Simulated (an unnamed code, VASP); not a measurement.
## Li6AlB3 in VASP and in the unnamed code

```
CELL_PARAMETERS angstrom
4.85692 0.00000 0.00000
0.00000 4.85692 0.00000
0.00000 0.00000 4.85692
ATOMIC_POSITIONS crystal
Li 0.69538 0.50000 0.00000
Li 0.30462 0.50000 0.00000
Li 0.00000 0.69538 0.50000
Li 0.00000 0.30462 0.50000
Li 0.50000 0.00000 0.69538
Li 0.50000 0.00000 0.30462
Al 0.00000 0.00000 0.00000
B 0.50000 0.00000 0.00000
B 0.00000 0.50000 0.00000
B 0.00000 0.00000 0.50000
```

Alike in both runs: task relaxation of cell and atoms; functional PBE; k mesh 4 × 4 × 4; occupations gaussian, width 0.1 eV; no spin polarisation.

```csv
,VASP,unnamed code
version,VASP 6.6.1,unnamed code
potentials or method,"VASP PAW PBE potentials, release 64 (Li_sv, Al, B_h)","scalar-relativistic, plane waves, PAW"
plane-wave cutoff (eV),1230,420
valence electrons in the cell,30,30
```

The unnamed code gave:

* gap on the k mesh at the Fermi level, each at its own relaxed structure (eV): none
* relaxed volume (Å³/atom): 17.20
* relaxed length of the cell vector where the two differ most in proportion (Å): 5.562

Q: Estimate VASP's values.

A: gap on the k mesh at the Fermi level, each at its own relaxed structure (eV): none; relaxed volume (Å³/atom): 17.33; relaxed length of the cell vector where the two differ most in proportion (Å): 5.575.

A gap of «none» marks a metal or a gap that the smearing closes.

Noted on VASP's run: the volume moved by over 15 %.

Cost of the runs:

|  | VASP | unnamed code |
| --- | --- | --- |
| wall time | not given | 31 s |
| run on | 1 core | 1 thread |
| processor | Intel Xeon Platinum 8259CL (Skylake/Cascade Lake) | Intel Xeon at 2.7 GHz |
| launch command | `mpirun -np 1 vasp_std > vasp.out` | `dft run input.yaml --threads 1 --pin off --max-ram 2560MiB --backend cpu --events-out ev --progress --plain --runs-dir out` |

Each time is that of a single run on a host shared with other jobs, which can slow it. The unnamed code's time covers its whole relaxation, of 8 steps. The unnamed code was a development build.
